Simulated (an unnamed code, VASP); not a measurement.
# One calculation of N, two programs

```
CELL_PARAMETERS angstrom
4.36711 0.00000 0.00000
-2.18355 3.78202 0.00000
0.00000 0.00000 6.97657
ATOMIC_POSITIONS crystal
N 0.33333 0.66667 0.32883
N 0.33333 0.66667 0.17117
N 0.66667 0.33333 0.82883
N 0.66667 0.33333 0.67117
```

Change from the starting cell: strain along c alone, the other axes held, atoms relaxed: -6.0 %.

Alike in both runs: functional PBEsol; k mesh 6 × 6 × 4; occupations gaussian, width 0.02 eV; no spin polarisation.

The unnamed code relaxed the structure, and its values are those at the end. VASP's run is a single point on that final structure, the one shown.

```csv
,VASP,unnamed code
version,VASP 6.6.1,unnamed code
potentials or method,"VASP PAW PBE potentials, release 64 (N)","scalar-relativistic, plane waves, PAW"
plane-wave cutoff (eV),520,420
valence electrons in the cell,20,20
```

VASP gave:

* gap on the k mesh at the Fermi level (eV): 7.15
* least direct gap on the mesh (eV): 7.45
* pressure (GPa): 1.8
* rms of the force components (eV/Å): 1.079

**Question.** What did the unnamed code give for the same quantities?

**Answer.** gap on the k mesh at the Fermi level (eV): 7.20; least direct gap on the mesh (eV): 7.50; pressure (GPa): 0.1; rms of the force components (eV/Å): 0.001.

VASP's potentials were made for PBE, not for PBEsol. With one functional, cell and mesh, what is left measures potentials, basis and numerics. The unnamed code's warnings: stress scf threshold loose.

Noted on VASP's run: the standard files for N, O and F lose accuracy on very short bonds.

How long it took:

- unnamed code: 6.5 s of wall time on 1 thread of an Arm Neoverse V1, started by `dft run input.yaml --threads 1 --pin off --max-ram 2560MiB --backend cpu --events-out ev --progress --plain --runs-dir out`.

Each run was timed once on a shared host, so it is rough. The unnamed code's time covers its whole relaxation, of 4 steps. The unnamed code was a development build.
